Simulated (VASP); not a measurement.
# Cu (Im-3m) in VASP: single point with PBEsol

Aim: the single point of Cu with PBEsol.

Everything below comes from runs of VASP 6.6.1. Logs are shortened: lines on timing, memory, paths and dates and some standing lists are left out, and cuts for length are marked.

### 1 The cell of the first run

It takes space group Im-3m (No. 229, cubic). The conventional cell has a = 2.885 Å, b = 2.885 Å, c = 2.885 Å, α = 90.00°, β = 90.00°, γ = 90.00°. Within 3.3 Å of Cu (site symmetry m-3m) lie 14 Cu at 2.50 to 2.88 Å.

This isn't the form of Cu at room conditions, which is fcc.

### 2 Single point, PBEsol

POSCAR

```
Cu
1.0
   -1.4422942376      1.4422942376      1.4422942376
    1.4422942376     -1.4422942376      1.4422942376
    1.4422942376      1.4422942376     -1.4422942376
Cu
1
Direct
    0.0000000000      0.0000000000      0.0000000000
```

INCAR.step1

```
ALGO = Fast
EDIFF = 1E-7
ENCUT = 520
GGA = PS
ISIF = 2
ISMEAR = 0
LASPH = True
LCHARG = True
LMAXMIX = 4
LREAL = False
LWAVE = False
NBANDS = 12
NELM = 60
PREC = Accurate
SIGMA = 0.1
```

KPOINTS.step1

```
k-points
0
Gamma
  26 26 26
```

INCAR.step2

```
ALGO = Fast
EDIFF = 1E-7
ENCUT = 520
GGA = PS
ICHARG = 11
ISIF = 2
ISMEAR = -5
LASPH = True
LCHARG = False
LMAXMIX = 4
LORBIT = 11
LREAL = False
LWAVE = False
NBANDS = 12
NEDOS = 2001
NELM = 60
PREC = Accurate
SIGMA = 0.1
```

KPOINTS.step2

```
k-points
0
Gamma
  39 39 39
```

Potentials or basis: VASP PAW PBE potentials, release 64 (Cu).

The run is started by

```
cat potpaw_PBE.64/Cu/POTCAR > POTCAR
cp INCAR.step1 INCAR
cp KPOINTS.step1 KPOINTS
mpirun -np 1 vasp_std > vasp.out
cp INCAR.step2 INCAR
cp KPOINTS.step2 KPOINTS
mpirun -np 1 vasp_std > vasp.out
```

OUTCAR:

```text
EDIFF = 1E-7
   ENCUT = 520
   GGA = PS
   ICHARG = 11
   ISIF = 2
   ISMEAR = -5
   LASPH = True
   LORBIT = 11
   LREAL = False
   NELM = 60
   PREC = Accurate

 ion  position               nearest neighbor table
   1  0.000  0.000  0.000-

  LATTYP: Found a body centered cubic cell.
 ALAT       =     2.8845884752

  Lattice vectors:

 A1 = (  -1.4422942376,   1.4422942376,   1.4422942376)
 A2 = (   1.4422942376,  -1.4422942376,   1.4422942376)
 A3 = (   1.4422942376,   1.4422942376,  -1.4422942376)

Analysis of symmetry for initial positions (statically):
=====================================================================
 Subroutine PRICEL returns:
 Original cell was already a primitive cell.

 Routine SETGRP: Setting up the symmetry group for a
 body centered cubic supercell.

 Subroutine GETGRP returns: Found 48 space group operations
 (whereof 48 operations were pure point group operations)
 out of a pool of 48 trial point group operations.

The static configuration has the point symmetry O_h .

Analysis of symmetry for dynamics (positions and initial velocities):
=====================================================================
 Subroutine PRICEL returns:
 Original cell was already a primitive cell.

 Routine SETGRP: Setting up the symmetry group for a
 body centered cubic supercell.

 Subroutine GETGRP returns: Found 48 space group operations
 (whereof 48 operations were pure point group operations)
 out of a pool of 48 trial point group operations.

The dynamic configuration has the point symmetry O_h .

 Subroutine INISYM returns: Found 48 space group operations
 (whereof 48 operations are pure point group operations),
 and found     1 'primitive' translations

----------------------------------------------------------------------------------------

                                     Primitive cell

  volume of cell :      12.0011

  direct lattice vectors                    reciprocal lattice vectors
    -1.442294238  1.442294238  1.442294238     0.000000000  0.346669901  0.346669901
     1.442294238 -1.442294238  1.442294238     0.346669901  0.000000000  0.346669901
     1.442294238  1.442294238 -1.442294238     0.346669901  0.346669901  0.000000000

  length of vectors
     2.498126899  2.498126899  2.498126899     0.490265275  0.490265275  0.490265275

  position of ions in fractional coordinates (direct lattice)
     0.000000000  0.000000000  0.000000000

  ion indices of the primitive-cell ions
   primitive index   ion index
[... 81 lines left out ...]
   ISIF   =      2    stress and relaxation
   ISYM   =      2    0-nonsym 1-usesym 2-fastsym
   POTIM  = 0.5000    time-step for ionic-motion
   TEBEG  =    0.0;   TEEND  =   0.0 temperature during run
   PSTRESS=    0.0 pullay stress
   NELECT =      11.0000    total number of electrons
   NUPDOWN=      -1.0000    fix difference up-down
   EMIN   =  10.00;   EMAX   =-10.00  energy-range for DOS
   EFERMI =   0.00;   METHOD = LEGACY
   ISMEAR =    -5;   SIGMA  =   0.10  broadening in eV -4-tet -1-fermi 0-gaus
   EFERMI_NEDOS =   21; number of points for ismear=-14 and -15
   IALGO  =     68    algorithm
   IMIX   =      4    mixing-type and parameters
     AMIX     =   0.40;   BMIX     =  1.00
     AMIX_MAG =   1.60;   BMIX_MAG =  1.00
  volume/ion in A,a.u.               =      12.00        80.99
  Fermi-wavevector in a.u.,A,eV,Ry     =   1.590249  3.005135 34.407673  2.528893
  Thomas-Fermi vector in A             =   2.688973
   LORBIT       =     11    0 simple, 1 ext, 2 COOP (PROOUT), +10 PAW based schemes
   GGA     = PS    functional components
   LHFCALC =     F    Hartree Fock is set to
   AEXX    =    0.0000 exact exchange contribution
   IVDW    =     0    specifies the selected vdW correction
   LEPSILON=     F    determine dielectric tensor
   LRPA    =     F    only Hartree local field effects (RPA)
 non-spin polarized calculation
 RMM-DIIS sequential band-by-band and
 Fermi weights with tetrahedron method with Bloechl corrections
  energy-cutoff  :      520.00
  volume of cell :       12.00
 maximum number of plane-waves:       336

 number of electron      11.0000003 magnetization

 Free energy of the ion-electron system (eV)
  ---------------------------------------------------
  ext. energy  EPLUGINS =         0.00000000
  ---------------------------------------------------
  free energy    TOTEN  =        -4.25702406 eV

  energy without entropy =       -4.25702406  energy(sigma->0) =       -4.25702406

 E-fermi :   7.1943     XC(G=0): -12.8160

 val. band max:        7.1799836655   @ k =   0.3077   0.1795  -0.0000
 cond. band min:       7.1875507868   @ k =  -0.3846   0.4359   0.1282
 fundamental gap:      0.0075671213
 Fermi energy:         7.1942775981

 k-point     1 :       0.0000    0.0000    0.0000
  band No.  band energies     occupation
      1      -2.0568      2.00000
      2       4.1492      2.00000
      3       4.1492      2.00000
      4       4.1492      2.00000
      5       5.1478      2.00000
      6       5.1478      2.00000
      7      32.0936      0.00000
      8      32.0936      0.00000
      9      32.0936      0.00000
     10      35.2190      0.00000
     11      35.2194      0.00000
     12      35.2318      0.00000
[... 331 lines left out ...]
 k-point    24 :       0.1026    0.0256   -0.0000
  band No.  band energies     occupation
      1      -1.5352      2.00000
      2       4.0600      2.00000
      3       4.1325      2.00000
      4       4.3478      2.00000
      5       5.0649      2.00000
      6       5.1569      2.00000
      7      27.7143      0.00000
      8      29.9379      0.00000
      9      31.2819      0.00000
     10      31.6537      0.00000
     11      33.3952      0.00000
     12      34.0120      0.00000

 [... further k-points ...]
[... 5 lines left out ...]
  --------------------------------------------------------------------------------------
  -------------------------------------------------------------------------------------
  Total       -0.4200337     -0.4200337     -0.4200337     -0.0000000     -0.0000000      0.0000000
  in kB      -56.0754939    -56.0754939    -56.0754939     -0.0000000     -0.0000000      0.0000000
  external PRESSURE =     -56.0754939 kB  Pullay stress =       0.0000000 kB

 VOLUME and BASIS-vectors are now :
 -----------------------------------------------------------------------------
  energy-cutoff  :      520.00
  volume of cell :       12.00
      direct lattice vectors                 reciprocal lattice vectors
    -1.442294238  1.442294238  1.442294238     0.000000000  0.346669901  0.346669901
     1.442294238 -1.442294238  1.442294238     0.346669901  0.000000000  0.346669901
     1.442294238  1.442294238 -1.442294238     0.346669901  0.346669901  0.000000000

 POSITION                                       TOTAL-FORCE (eV/Angst)
 -----------------------------------------------------------------------------------
      0.00000      0.00000      0.00000         0.000000     -0.000000      0.000000
 -----------------------------------------------------------------------------------
    total drift:                               -0.000000      0.000000      0.000000

  FREE ENERGIE OF THE ION-ELECTRON SYSTEM (eV)
  ---------------------------------------------------
  free  energy   TOTEN  =        -4.2570240573 eV

  energy  without entropy=       -4.2570240573  energy(sigma->0) =       -4.25702406

 total charge

# of ion       s       p       d       tot
------------------------------------------
    1        0.444   0.375   9.168   9.987
```

It took 2.3 min on 1 thread of Intel Xeon 6975P-C (Granite Rapids), shared host; peak memory 0.46 GiB.

Results:

* Valence electrons inside the program's atomic spheres: Cu 9.99

Caveat: the PAW data sets were made with another functional, which shifts forces and pressure a little.
